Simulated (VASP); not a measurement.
# NbSN (P4/nmm) in VASP: a series of runs, part 2 of 2

VASP 6.6.1. The steps go on from the part before.

## Step 5: Single point, PBE (13.37 Å³/atom)

This run uses another cell than the first one, of 13.37 Å³/atom.

Contents of INCAR:

```
SYSTEM = NbSN
  PREC = Accurate
  ENCUT = 520
  EDIFF = 1E-7
  ISMEAR = 0
  SIGMA = 0.1
  LREAL = .False.
  LASPH = .True.
  NELM = 60
  ALGO = Normal
  ISIF = 2
  LWAVE = .False.
  LCHARG = .False.
  GGA = PE
  NBANDS = 33
```

Contents of KPOINTS:

```
Automatic mesh
0
Gamma
  10 10 6
  0 0 0
```

Contents of POSCAR:

```
NbSN
1.0
    3.6114103029      0.0000000000      0.0000000000
    0.0000000000      3.6114103029      0.0000000000
    0.0000000000      0.0000000000      6.1485303539
Nb S N
2 2 2
Direct
    0.5000000000      0.0000000000      0.1821989952
    0.0000000000      0.5000000000      0.8178010048
    0.5000000000      0.0000000000      0.6162702896
    0.0000000000      0.5000000000      0.3837297104
    0.5000000000      0.5000000000      0.0000000000
    0.0000000000      0.0000000000      0.0000000000
```

Potentials or basis: VASP PAW PBE potentials, release 64 (Nb_sv, S, N).

Launch:

```console
cat potpaw_PBE.64/Nb_sv/POTCAR potpaw_PBE.64/S/POTCAR potpaw_PBE.64/N/POTCAR > POTCAR
mpirun -np 1 vasp_std > vasp.out
```

OUTCAR:

```text
SYSTEM = NbSN
   PREC = Accurate
   ENCUT = 520
   EDIFF = 1E-7
   ISMEAR = 0
   LREAL = .False.
   LASPH = .True.
   NELM = 60
   ISIF = 2
   GGA = PE

 ion  position               nearest neighbor table
   1  0.500  0.000  0.182-   5 2.12   6 2.12   5 2.12   6 2.12   3 2.67   4 2.84   4 2.84   4 2.84
                             4 2.84
   2  0.000  0.500  0.818-   5 2.12   6 2.12   6 2.12   5 2.12   4 2.67   3 2.84   3 2.84   3 2.84
                             3 2.84
   3  0.500  0.000  0.616-   1 2.67   2 2.84   2 2.84   2 2.84   2 2.84
   4  0.000  0.500  0.384-   2 2.67   1 2.84   1 2.84   1 2.84   1 2.84
   5  0.500  0.500  0.000-   1 2.12   2 2.12   1 2.12   2 2.12
   6  0.000  0.000  0.000-   1 2.12   2 2.12   2 2.12   1 2.12

  LATTYP: Found a simple tetragonal cell.
 ALAT       =     3.6114103029
 C/A-ratio  =     1.7025288843

  Lattice vectors:

 A1 = (   3.6114103029,   0.0000000000,   0.0000000000)
 A2 = (   0.0000000000,   3.6114103029,   0.0000000000)
 A3 = (   0.0000000000,   0.0000000000,   6.1485303539)

Analysis of symmetry for initial positions (statically):
=====================================================================
 Subroutine PRICEL returns:
 Original cell was already a primitive cell.

 Routine SETGRP: Setting up the symmetry group for a
 simple tetragonal supercell.

 Subroutine GETGRP returns: Found 16 space group operations
 (whereof  8 operations were pure point group operations)
 out of a pool of 16 trial point group operations.

The static configuration has the point symmetry D_2d.
 The point group associated with its full space group is D_4h.

Analysis of symmetry for dynamics (positions and initial velocities):
=====================================================================
 Subroutine PRICEL returns:
 Original cell was already a primitive cell.

 Routine SETGRP: Setting up the symmetry group for a
 simple tetragonal supercell.

 Subroutine GETGRP returns: Found 16 space group operations
[... 134 lines left out ...]
  Fermi-wavevector in a.u.,A,eV,Ry     =   1.379686  2.607228 25.899144  1.903533
  Thomas-Fermi vector in A             =   2.504633
   LORBIT       =      0    0 simple, 1 ext, 2 COOP (PROOUT), +10 PAW based schemes
   GGA     = PE    functional components
   LHFCALC =     F    Hartree Fock is set to
   AEXX    =    0.0000 exact exchange contribution
   IVDW    =     0    specifies the selected vdW correction
   LEPSILON=     F    determine dielectric tensor
   LRPA    =     F    only Hartree local field effects (RPA)
 non-spin polarized calculation
 Gauss-broadening in eV      SIGMA  =   0.10
  energy-cutoff  :      520.00
  volume of cell :       80.19
 maximum number of plane-waves:      2184
 NGX is ok and might be reduce to    28

 number of electron      47.9999998 magnetization

 Free energy of the ion-electron system (eV)
  ---------------------------------------------------
  ext. energy  EPLUGINS =         0.00000000
  ---------------------------------------------------
  free energy    TOTEN  =       -49.98238435 eV

  energy without entropy =      -49.97928353  energy(sigma->0) =      -49.98083394

 E-fermi :   9.6706     XC(G=0): -11.9295

 val. band max:        9.6581775517   @ k =   0.0000   0.0000   0.1667
 cond. band min:       9.6719508228   @ k =   0.1000   0.0000   0.3333
 fundamental gap:      0.0137732710
 Fermi energy:         9.6706344089

 k-point     1 :       0.0000    0.0000    0.0000
  band No.  band energies     occupation
      1     -46.5852      2.00000
      2     -46.5529      2.00000
      3     -22.7404      2.00000
      4     -22.5994      2.00000
      5     -22.5994      2.00000
      6     -22.4978      2.00000
[... 853 lines left out ...]
     32      14.1039      0.00000
     33      14.5559      0.00000

 [... further k-points ...]

------------------------ aborting loop because EDIFF is reached ----------------------------------------

  FORCE on cell =-STRESS in cart. coord.  units (eV):
  Direction    XX          YY          ZZ          XY          YZ          ZX
  --------------------------------------------------------------------------------------
  -------------------------------------------------------------------------------------
  Total       -2.8344371     -2.8344371     -2.8353703      0.0000000      0.0000000      0.0000000
  in kB      -56.6307639    -56.6307639    -56.6494084      0.0000000      0.0000000      0.0000000
  external PRESSURE =     -56.6369787 kB  Pullay stress =       0.0000000 kB

 VOLUME and BASIS-vectors are now :
 -----------------------------------------------------------------------------
  energy-cutoff  :      520.00
  volume of cell :       80.19
      direct lattice vectors                 reciprocal lattice vectors
     3.611410303  0.000000000  0.000000000     0.276900135  0.000000000  0.000000000
     0.000000000  3.611410303  0.000000000     0.000000000  0.276900135  0.000000000
     0.000000000  0.000000000  6.148530354     0.000000000  0.000000000  0.162640492

 POSITION                                       TOTAL-FORCE (eV/Angst)
 -----------------------------------------------------------------------------------
      1.80571      0.00000      1.12026         0.000000      0.000000     -0.017445
      0.00000      1.80571      5.02827         0.000000     -0.000000      0.017445
      1.80571      0.00000      3.78916         0.000000      0.000000     -0.008112
      0.00000      1.80571      2.35937         0.000000      0.000000      0.008112
      1.80571      1.80571      0.00000         0.000000      0.000000      0.000000
      0.00000      0.00000      0.00000         0.000000     -0.000000      0.000000
 -----------------------------------------------------------------------------------
    total drift:                                0.000000      0.000000      0.000000

  FREE ENERGIE OF THE ION-ELECTRON SYSTEM (eV)
  ---------------------------------------------------
  free  energy   TOTEN  =       -49.9823843475 eV

  energy  without entropy=      -49.9792835262  energy(sigma->0) =      -49.98083394
```

It took 2.3 min on 1 thread of AMD EPYC 9R45 (Zen 5), shared host; peak memory 0.28 GiB.

What came out:

| Property | Result |
| --- | --- |
| Free energy | -49.9824 eV |
| Pressure | -5.7 GPa |
| Largest force | 0.017 eV/Å |
| Band gap on the k mesh | zero (bands 24 and 25 overlap by 0.27 eV) |

Forces on the atoms (eV/Å):
```
Nb   0.000  0.000 -0.017
Nb   0.000  0.000  0.017
S    0.000  0.000 -0.008
S    0.000  0.000  0.008
N    0.000  0.000  0.000
N    0.000  0.000  0.000
```

Levels at points of the mesh, in eV from the Fermi level:
```
           k point  band 21  band 22  band 23  band 24  band 25  band 26  band 27  band 28
(0.00, 0.00, 0.00)    -2.64    -2.42    -0.21     0.12     0.12     0.87     1.08     1.62
(0.50, 0.00, 0.00)    -2.72    -2.72    -1.38    -1.38     0.97     0.97     1.63     1.63
(0.50, 0.50, 0.00)    -2.26    -2.26    -2.04    -2.04     1.04     1.04     2.87     2.87
(0.00, 0.00, 0.50)    -1.28    -1.27    -0.76    -0.76    -0.13     0.76     0.81     1.80
(0.50, 0.00, 0.50)    -2.08    -2.08    -1.15    -1.15     0.95     0.95     1.36     1.36
(0.50, 0.50, 0.50)    -2.40    -2.40    -2.26    -2.26     1.64     1.64     2.34     2.34
```

Caveat: the cell stands under tension.

## Step 6: Single point, PBE (13.75 Å³/atom)

This run uses another cell than the first one, of 13.75 Å³/atom.

Contents of INCAR:

```
SYSTEM = NbSN
ALGO = Normal
EDIFF = 1E-7
ENCUT = 520
GGA = PE
ISIF = 2
ISMEAR = 0
LASPH = .TRUE.
LCHARG = .FALSE.
LREAL = .FALSE.
LWAVE = .FALSE.
NBANDS = 33
NELM = 60
PREC = Accurate
SIGMA = 0.1
```

Contents of KPOINTS:

```
k-points
0
G
  10 10 6
  0 0 0
```

Contents of POSCAR:

```
NbSN
1.0
    3.6460698167      0.0000000000      0.0000000000
    0.0000000000      3.6460698167      0.0000000000
    0.0000000000      0.0000000000      6.2078850473
Nb S N
2 2 2
Direct
    0.5000000000      0.0000000000      0.1800883803
    0.0000000000      0.5000000000      0.8199116197
    0.5000000000      0.0000000000      0.6160430104
    0.0000000000      0.5000000000      0.3839569896
    0.5000000000      0.5000000000      0.0000000000
    0.0000000000      0.0000000000      0.0000000000
```

Potentials or basis: VASP PAW PBE potentials, release 64 (Nb_sv, S, N).

Launch:

```console
cat potpaw_PBE.64/Nb_sv/POTCAR potpaw_PBE.64/S/POTCAR potpaw_PBE.64/N/POTCAR > POTCAR
mpirun -np 1 vasp_std > vasp.out
```

It took 3 min on 1 thread of AMD EPYC 9R45 (Zen 5), shared host; peak memory 0.28 GiB.

Results (log left out):

| Property | Result |
| --- | --- |
| Free energy | -49.8687 eV |
| Pressure | -10.1 GPa |
| Largest force | 0.008 eV/Å |
| Band gap on the k mesh | zero (bands 24 and 25 overlap by 0.28 eV) |

Forces on the atoms (eV/Å):
```
Nb   0.000  0.000 -0.008
Nb   0.000  0.000  0.008
S    0.000  0.000  0.002
S    0.000  0.000 -0.002
N    0.000  0.000  0.000
N    0.000  0.000  0.000
```

Levels at points of the mesh, in eV from the Fermi level:
| k point | band 22 | band 23 | band 24 | band 25 | band 26 | band 27 |
| --- | --- | --- | --- | --- | --- | --- |
| (0.00, 0.00, 0.00) | -2.36 | -0.21 | 0.12 | 0.12 | 0.86 | 1.18 |
| (0.50, 0.00, 0.00) | -2.57 | -1.33 | -1.33 | 0.90 | 0.90 | 1.60 |
| (0.50, 0.50, 0.00) | -2.30 | -1.94 | -1.94 | 0.95 | 0.95 | 2.75 |
| (0.00, 0.00, 0.50) | -1.27 | -0.71 | -0.71 | -0.15 | 0.76 | 0.78 |
| (0.50, 0.00, 0.50) | -1.98 | -1.08 | -1.08 | 0.95 | 0.95 | 1.30 |
| (0.50, 0.50, 0.50) | -2.36 | -2.30 | -2.30 | 1.57 | 1.57 | 2.22 |

Caveat: the cell stands under tension.

## Step 7: Overview

```tsv
cell	gap on the mesh (eV)	pressure (GPa)	largest force (eV/Å)
a = 3.498, b = 3.498, c = 5.981 Å, 6 atoms, atomic positions A	none	13.1	0.01
a = 3.537, b = 3.537, c = 6.037 Å, 6 atoms, atomic positions B	none	5.8	0.01
a = 3.575, b = 3.575, c = 6.092 Å, 6 atoms, atomic positions C	none	-0.4	0.01
a = 3.611, b = 3.611, c = 6.149 Å, 6 atoms, atomic positions D	none	-5.7	0.02
a = 3.646, b = 3.646, c = 6.208 Å, 6 atoms, atomic positions E	none	-10.1	0.01
```

Alike in all rows: task single point; level PBE; potentials or basis VASP PAW PBE potentials, release 64 (Nb_sv, S, N); no spin polarisation; k mesh 10 × 10 × 6; cutoff (eV) 520; smearing gaussian 0.1 eV.

Caveats: the cell stands under pressure (at least some runs); the cell stands under tension (at least some runs).

Absolute energies hang on the potentials; compare differences alone.

The gap in the log of VASP goes by the Fermi energy; the results here count the filled bands.